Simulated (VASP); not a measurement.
# TaN (Amm2) in VASP: further runs

TaN is run at these levels: r2SCAN; tasks: single point.

Everything below comes from runs of VASP 6.6.1. Logs are shortened: lines on timing, memory, paths and dates and some standing lists are left out, and cuts for length are marked.

### 1 The cell of the first run

Symmetry: Amm2, No. 38, orthorhombic system. Conventional cell: a = 2.883 Å, b = 2.967 Å, c = 5.038 Å, α = 90.00°, β = 90.00°, γ = 90.00°. Ta (site symmetry mm2) has 6 N at 2.21 to 2.23 Å and 8 Ta at 2.88 to 2.97 Å within 3.0 Å. Within 3.0 Å of N (site symmetry mm2) lie 6 Ta at 2.21 to 2.23 Å and 8 N at 2.88 to 2.97 Å.

### 2 Single point, r2SCAN (strain +0.0100 x Voigt [1, -1, 0, 0, 0, 0])

Input file POSCAR:

```
TaN
1.0
    2.9673788470      0.0000000000      0.0000000000
   -1.4836894235      2.5189378312      0.0000000000
    0.0000000000      0.0000000000      2.8830000000
Ta N
1 1
Direct
    0.3333333333      0.6666666667      0.5000000000
    0.0000000000      0.0000000000      0.0000000000
```

Input file INCAR.step1:

```
SYSTEM = TaN
ALGO = Normal
EDIFF = 1E-4
ENCUT = 520
GGA = PE
ISMEAR = 0
LASPH = .True.
LCHARG = .False.
LREAL = .False.
LWAVE = .True.
NBANDS = 15
NELM = 100
PREC = Accurate
SIGMA = 0.15
```

Input file INCAR.step2:

```
SYSTEM = TaN
ALGO = Normal
EDIFF = 1E-7
ENCUT = 520
ISIF = 2
ISMEAR = 0
ISTART = 1
LASPH = .True.
LCHARG = .False.
LMIXTAU = .True.
LREAL = .False.
LWAVE = .False.
METAGGA = R2SCAN
NBANDS = 15
NELM = 100
PREC = Accurate
SIGMA = 0.15
```

Input file KPOINTS:

```
k-points
0
Gamma
  18 18 16
  0 0 0
```

Potentials or basis: VASP PAW PBE potentials, release 64 (Ta_pv, N).

Run with:

```
> cat potpaw_PBE.64/Ta_pv/POTCAR potpaw_PBE.64/N/POTCAR > POTCAR
> cp INCAR.step1 INCAR
> mpirun -np 1 vasp_std > vasp.out
> cp INCAR.step2 INCAR
> mpirun -np 1 vasp_std > vasp.out
```

OUTCAR:

```text
SYSTEM = TaN
   EDIFF = 1E-7
   ENCUT = 520
   ISIF = 2
   ISMEAR = 0
   ISTART = 1
   LASPH = .True.
   LREAL = .False.
   METAGGA = R2SCAN
   NELM = 100
   PREC = Accurate

 ion  position               nearest neighbor table
   1  0.333  0.667  0.500-   2 2.21   2 2.21   2 2.23   2 2.23   2 2.23   2 2.23
   2  0.000  0.000  0.000-   1 2.21   1 2.21   1 2.23   1 2.23   1 2.23   1 2.23

  Warning from LATTYP: Monoclinic adjustment (A1->A3, A2->A1, A3->A2)!
  LATTYP: Found a base centered orthorhombic cell.
 ALAT       =     2.9673788470
 B/A-ratio  =     1.6977527718
 C/A-ratio  =     0.9715645183

  Lattice vectors:

 A1 = (   1.4836894235,  -2.5189378312,   0.0000000000)
 A2 = (   1.4836894235,   2.5189378312,   0.0000000000)
 A3 = (   0.0000000000,   0.0000000000,   2.8830000000)

Analysis of symmetry for initial positions (statically):
=====================================================================
 Subroutine PRICEL returns:
 Original cell was already a primitive cell.

 Routine SETGRP: Setting up the symmetry group for a
 base centered orthorhombic supercell.

 Subroutine GETGRP returns: Found  4 space group operations
 (whereof  4 operations were pure point group operations)
 out of a pool of  8 trial point group operations.

The static configuration has the point symmetry C_2v.

Analysis of symmetry for dynamics (positions and initial velocities):
=====================================================================
 Subroutine PRICEL returns:
 Original cell was already a primitive cell.

 Routine SETGRP: Setting up the symmetry group for a
 base centered orthorhombic supercell.

 Subroutine GETGRP returns: Found  4 space group operations
 (whereof  4 operations were pure point group operations)
 out of a pool of  8 trial point group operations.

The dynamic configuration has the point symmetry C_2v.

 Subroutine INISYM returns: Found  4 space group operations
 (whereof  4 operations are pure point group operations),
 and found     1 'primitive' translations

----------------------------------------------------------------------------------------

                                     Primitive cell

  volume of cell :      21.5494

  direct lattice vectors                    reciprocal lattice vectors
     2.967378847  0.000000000  0.000000000     0.336997752  0.198496364  0.000000000
    -1.483689423  2.518937831  0.000000000     0.000000000  0.396992727  0.000000000
     0.000000000  0.000000000  2.883000000     0.000000000  0.000000000  0.346860909
[... 95 lines left out ...]
   NELECT =      16.0000    total number of electrons
   NUPDOWN=      -1.0000    fix difference up-down
   EMIN   =  10.00;   EMAX   =-10.00  energy-range for DOS
   EFERMI =   0.00;   METHOD = LEGACY
   ISMEAR =     0;   SIGMA  =   0.15  broadening in eV -4-tet -1-fermi 0-gaus
   EFERMI_NEDOS =   21; number of points for ismear=-14 and -15
   IALGO  =     38    algorithm
   IMIX   =      4    mixing-type and parameters
     AMIX     =   0.40;   BMIX     =  1.00
     AMIX_MAG =   1.60;   BMIX_MAG =  1.00
  volume/ion in A,a.u.               =      10.77        72.71
  Fermi-wavevector in a.u.,A,eV,Ry     =   1.482415  2.801358 29.899540  2.197554
  Thomas-Fermi vector in A             =   2.596204
   LORBIT       =      0    0 simple, 1 ext, 2 COOP (PROOUT), +10 PAW based schemes
   METAGGA = R2SCAN    functional components
   LHFCALC =     F    Hartree Fock is set to
   AEXX    =    0.0000 exact exchange contribution
   IVDW    =     0    specifies the selected vdW correction
   LEPSILON=     F    determine dielectric tensor
   LRPA    =     F    only Hartree local field effects (RPA)
 non-spin polarized calculation
 Gauss-broadening in eV      SIGMA  =   0.15
  energy-cutoff  :      520.00
  volume of cell :       21.55
 maximum number of plane-waves:       600
 NGX is ok and might be reduce to    24

 number of electron      16.0000000 magnetization

 Free energy of the ion-electron system (eV)
  ---------------------------------------------------
  ext. energy  EPLUGINS =         0.00000000
  ---------------------------------------------------
  free energy    TOTEN  =       -60.38957039 eV

  energy without entropy =      -60.38911513  energy(sigma->0) =      -60.38934276

 E-fermi :   8.1899     XC(G=0): -14.3485

 val. band max:        8.1437637510   @ k =   0.0000   0.0556   0.3750
 cond. band min:       8.2133114295   @ k =   0.0000   0.0556   0.3750
 fundamental gap:      0.0695476785
 Fermi energy:         8.1899498850

 k-point     1 :       0.0000    0.0000    0.0000
  band No.  band energies     occupation
      1     -27.9208      2.00000
      2     -27.6819      2.00000
      3     -27.6385      2.00000
      4     -10.5896      2.00000
      5       3.2621      2.00000
      6       3.5018      2.00000
      7       3.8421      2.00000
      8       5.0714      2.00000
      9      10.7050      0.00000
     10      11.8361      0.00000
     11      12.1162      0.00000
     12      12.4081      0.00000
     13      12.4941      0.00000
     14      18.8276      0.00000
[... 401 lines left out ...]
      2     -27.8478      2.00000
      3     -27.7809      2.00000
      4      -9.4761      2.00000
      5       1.0532      2.00000
      6       3.7354      2.00000
      7       4.1326      2.00000
      8       5.0134      2.00000
      9      10.3975      0.00000
     10      11.7856      0.00000
     11      12.5355      0.00000
     12      13.6783      0.00000
     13      13.9751      0.00000
     14      18.8275      0.00000
     15      22.3158      0.00000

 [... further k-points ...]

------------------------ aborting loop because EDIFF is reached ----------------------------------------

  FORCE on cell =-STRESS in cart. coord.  units (eV):
  Direction    XX          YY          ZZ          XY          YZ          ZX
  --------------------------------------------------------------------------------------
  -------------------------------------------------------------------------------------
  Total       -0.4659465      0.7876169      0.2811556      0.0000000      0.0000000      0.0000000
  in kB      -34.6426834     58.5585766     20.9036518      0.0000000      0.0000000      0.0000000
  external PRESSURE =      14.9398483 kB  Pullay stress =       0.0000000 kB

 VOLUME and BASIS-vectors are now :
 -----------------------------------------------------------------------------
  energy-cutoff  :      520.00
  volume of cell :       21.55
      direct lattice vectors                 reciprocal lattice vectors
     2.967378847  0.000000000  0.000000000     0.336997752  0.198496364  0.000000000
    -1.483689423  2.518937831  0.000000000     0.000000000  0.396992727  0.000000000
     0.000000000  0.000000000  2.883000000     0.000000000  0.000000000  0.346860909

 POSITION                                       TOTAL-FORCE (eV/Angst)
 -----------------------------------------------------------------------------------
     -0.00000      1.67929      1.44150        -0.000000      0.031384      0.000000
      0.00000      0.00000      0.00000         0.000000     -0.031384      0.000000
 -----------------------------------------------------------------------------------
    total drift:                                0.000000      0.000053      0.000000

  FREE ENERGIE OF THE ION-ELECTRON SYSTEM (eV)
  ---------------------------------------------------
  free  energy   TOTEN  =       -60.3895703857 eV

  energy  without entropy=      -60.3891151326  energy(sigma->0) =      -60.38934276
```

OUTCAR.step1:

```text
SYSTEM = TaN
   EDIFF = 1E-4
   ENCUT = 520
   GGA = PE
   ISMEAR = 0
   LASPH = .True.
   LREAL = .False.
[... 656 lines left out ...]
     -0.00000      1.67929      1.44150         0.000000      0.043476      0.000000
      0.00000      0.00000      0.00000         0.000000     -0.043476      0.000000
 -----------------------------------------------------------------------------------
    total drift:                               -0.000000      0.000241      0.000000

  FREE ENERGIE OF THE ION-ELECTRON SYSTEM (eV)
  ---------------------------------------------------
  free  energy   TOTEN  =       -22.4344876786 eV

  energy  without entropy=      -22.4339529596  energy(sigma->0) =      -22.43422032
```

It took 25 min on 1 thread of AMD EPYC 7R43 (Zen 3), shared host; peak memory 0.34 GiB.

What came out:

| Item | Value |
| --- | --- |
| Free energy | -60.3896 eV |
| Pressure | 1.5 GPa |
| Largest force | 0.031 eV/Å |
| Band gap on the k mesh | zero (bands 8 and 9 overlap by 0.39 eV) |

Forces in eV/Å, atoms in the order of the input:
```
Ta   0.000  0.031  0.000
N    0.000 -0.031  0.000
```

Stress tensor (GPa, compression positive):
```
-3.46  0.00  0.00
 0.00  5.86  0.00
 0.00  0.00  2.09
```

Caveat: the cell differs from its parent crystal (strain +0.0100 x Voigt [1, -1, 0, 0, 0, 0]); the stress differs along the axes, from -3 to 6 GPa; the PAW data sets were made with another functional, which shifts forces and pressure a little; spin-orbit coupling is left out, which moves the levels of the heavy elements.

### 3 Single point, r2SCAN (strain -0.0100 x Voigt [1, -1, 0, 0, 0, 0])

Input file POSCAR:

```
TaN
1.0
    2.9086188698      0.0000000000      0.0000000000
   -1.4543094349      2.5698254642      0.0000000000
    0.0000000000      0.0000000000      2.8830000000
Ta N
1 1
Direct
    0.3333333333      0.6666666667      0.5000000000
    0.0000000000      0.0000000000      0.0000000000
```

Input file INCAR.step1:

```
PREC = Accurate
ENCUT = 520
ISMEAR = 0
SIGMA = 0.15
LREAL = False
LASPH = True
NELM = 80
NBANDS = 15
GGA = PE
ALGO = Normal
EDIFF = 1E-4
LWAVE = True
LCHARG = False
```

Input file INCAR.step2:

```
PREC = Accurate
ENCUT = 520
EDIFF = 1E-7
ISMEAR = 0
SIGMA = 0.15
LREAL = False
LASPH = True
NELM = 80
ALGO = Normal
ISIF = 2
LWAVE = False
LCHARG = False
METAGGA = R2SCAN
LMIXTAU = True
NBANDS = 15
ISTART = 1
```

Input file KPOINTS:

```
regular mesh
0
Gamma
  18 18 16
```

Potentials or basis: VASP PAW PBE potentials, release 64 (Ta_pv, N).

Run with:

```
> cat potpaw_PBE.64/Ta_pv/POTCAR potpaw_PBE.64/N/POTCAR > POTCAR
> cp INCAR.step1 INCAR
> mpirun -np 1 vasp_std > vasp.out
> cp INCAR.step2 INCAR
> mpirun -np 1 vasp_std > vasp.out
```

OUTCAR:

```text
PREC = Accurate
   ENCUT = 520
   EDIFF = 1E-7
   ISMEAR = 0
   LREAL = False
   LASPH = True
   NELM = 80
   ISIF = 2
   METAGGA = R2SCAN
   ISTART = 1

 ion  position               nearest neighbor table
   1  0.333  0.667  0.500-   2 2.22   2 2.22   2 2.22   2 2.22   2 2.24   2 2.24
   2  0.000  0.000  0.000-   1 2.22   1 2.22   1 2.22   1 2.22   1 2.24   1 2.24

  LATTYP: Found a base centered orthorhombic cell.
 ALAT       =     2.9086188698
 B/A-ratio  =     1.7670417330
 C/A-ratio  =     0.9911920843

  Lattice vectors:

 A1 = (   1.4543094349,  -2.5698254642,   0.0000000000)
 A2 = (   1.4543094349,   2.5698254642,   0.0000000000)
 A3 = (   0.0000000000,   0.0000000000,   2.8830000000)

Analysis of symmetry for initial positions (statically):
=====================================================================
 Subroutine PRICEL returns:
 Original cell was already a primitive cell.

 Routine SETGRP: Setting up the symmetry group for a
 base centered orthorhombic supercell.

 Subroutine GETGRP returns: Found  4 space group operations
 (whereof  4 operations were pure point group operations)
 out of a pool of  8 trial point group operations.

The static configuration has the point symmetry C_2v.

Analysis of symmetry for dynamics (positions and initial velocities):
=====================================================================
 Subroutine PRICEL returns:
 Original cell was already a primitive cell.

 Routine SETGRP: Setting up the symmetry group for a
 base centered orthorhombic supercell.

 Subroutine GETGRP returns: Found  4 space group operations
 (whereof  4 operations were pure point group operations)
 out of a pool of  8 trial point group operations.

The dynamic configuration has the point symmetry C_2v.

 Subroutine INISYM returns: Found  4 space group operations
 (whereof  4 operations are pure point group operations),
 and found     1 'primitive' translations

----------------------------------------------------------------------------------------

                                     Primitive cell

  volume of cell :      21.5494
[... 121 lines left out ...]
 Gauss-broadening in eV      SIGMA  =   0.15
  energy-cutoff  :      520.00
  volume of cell :       21.55
 maximum number of plane-waves:       601
 NGX is ok and might be reduce to    24

 number of electron      16.0000000 magnetization

 Free energy of the ion-electron system (eV)
  ---------------------------------------------------
  ext. energy  EPLUGINS =         0.00000000
  ---------------------------------------------------
  free energy    TOTEN  =       -60.38947087 eV

  energy without entropy =      -60.38900715  energy(sigma->0) =      -60.38923901

 E-fermi :   8.1993     XC(G=0): -14.3485

 val. band max:        8.1280670210   @ k =   0.0000   0.0000   0.3750
 cond. band min:       8.2445771412   @ k =   0.3333   0.3333   0.0000
 fundamental gap:      0.1165101202
 Fermi energy:         8.1992844207

 k-point     1 :       0.0000    0.0000    0.0000
  band No.  band energies     occupation
      1     -27.9209      2.00000
      2     -27.6839      2.00000
      3     -27.6366      2.00000
      4     -10.5896      2.00000
      5       3.2510      2.00000
      6       3.5230      2.00000
      7       3.8320      2.00000
      8       5.0715      2.00000
      9      10.7046      0.00000
     10      11.8364      0.00000
     11      12.1163      0.00000
     12      12.4066      0.00000
     13      12.4957      0.00000
     14      18.8275      0.00000
[... 401 lines left out ...]
      2     -27.8426      2.00000
      3     -27.8103      2.00000
      4      -9.4413      2.00000
      5       1.0705      2.00000
      6       3.7209      2.00000
      7       4.0867      2.00000
      8       5.0198      2.00000
      9      10.4402      0.00000
     10      11.7768      0.00000
     11      12.4403      0.00000
     12      13.6078      0.00000
     13      14.0158      0.00000
     14      18.8274      0.00000
     15      22.3625      0.00000

 [... further k-points ...]

------------------------ aborting loop because EDIFF is reached ----------------------------------------

  FORCE on cell =-STRESS in cart. coord.  units (eV):
  Direction    XX          YY          ZZ          XY          YZ          ZX
  --------------------------------------------------------------------------------------
  -------------------------------------------------------------------------------------
  Total        0.8010497     -0.4786766      0.2810107      0.0000000      0.0000000      0.0000000
  in kB       59.5572909    -35.5891560     20.8928833      0.0000000      0.0000000      0.0000000
  external PRESSURE =      14.9536727 kB  Pullay stress =       0.0000000 kB

 VOLUME and BASIS-vectors are now :
 -----------------------------------------------------------------------------
  energy-cutoff  :      520.00
  volume of cell :       21.55
      direct lattice vectors                 reciprocal lattice vectors
     2.908618870  0.000000000  0.000000000     0.343805787  0.194565743  0.000000000
    -1.454309435  2.569825464  0.000000000     0.000000000  0.389131485  0.000000000
     0.000000000  0.000000000  2.883000000     0.000000000  0.000000000  0.346860909

 POSITION                                       TOTAL-FORCE (eV/Angst)
 -----------------------------------------------------------------------------------
     -0.00000      1.71322      1.44150        -0.000000     -0.026249      0.000000
      0.00000      0.00000      0.00000         0.000000      0.026249      0.000000
 -----------------------------------------------------------------------------------
    total drift:                                0.000001     -0.000008     -0.000000

  FREE ENERGIE OF THE ION-ELECTRON SYSTEM (eV)
  ---------------------------------------------------
  free  energy   TOTEN  =       -60.3894708733 eV

  energy  without entropy=      -60.3890071545  energy(sigma->0) =      -60.38923901
```

OSZICAR.step1:

```text
N       E                     dE             d eps       ncg     rms          rms(c)
DAV:   1     0.915805410023E+02    0.91581E+02   -0.87838E+03 24578   0.113E+03
DAV:   2    -0.220846209814E+02   -0.11367E+03   -0.10692E+03 29806   0.306E+02
DAV:   3    -0.249617956546E+02   -0.28772E+01   -0.28639E+01 27790   0.454E+01
DAV:   4    -0.249737123708E+02   -0.11917E-01   -0.11913E-01 32326   0.317E+00
DAV:   5    -0.249737867425E+02   -0.74372E-04   -0.74368E-04 28154   0.231E-01    0.235E+01
DAV:   6    -0.225175523298E+02    0.24562E+01   -0.40417E+00 32022   0.237E+01    0.989E+00
DAV:   7    -0.224624297352E+02    0.55123E-01   -0.59216E-01 27321   0.617E+00    0.697E+00
DAV:   8    -0.224431193693E+02    0.19310E-01   -0.15862E-01 30611   0.340E+00    0.169E+00
DAV:   9    -0.224343838041E+02    0.87356E-02   -0.17400E-02 27447   0.111E+00    0.179E-01
DAV:  10    -0.224344514031E+02   -0.67599E-04   -0.12425E-03 30205   0.390E-01    0.972E-02
DAV:  11    -0.224343833611E+02    0.68042E-04   -0.83158E-05 16902   0.983E-02
   1 F= -.22434383E+02 E0= -.22434104E+02  d E =-.558559E-03
```

It took 21 min on 1 thread of AMD EPYC 7R43 (Zen 3), shared host; peak memory 0.33 GiB.

Results:

- Free energy: -60.3895 eV
- Pressure: 1.5 GPa
- Largest force: 0.026 eV/Å
- Band gap on the k mesh: zero (bands 8 and 9 overlap by 0.21 eV)

Forces on the atoms (eV/Å):
```
Ta   0.000 -0.026  0.000
N    0.000  0.026  0.000
```

Caveat: the cell differs from its parent crystal (strain -0.0100 x Voigt [1, -1, 0, 0, 0, 0]); the stress differs along the axes, from -4 to 6 GPa; the PAW data sets were made with another functional, which shifts forces and pressure a little; spin-orbit coupling is left out, which moves the levels of the heavy elements.

The gap in the log of VASP goes by the Fermi energy; the results here count the filled bands.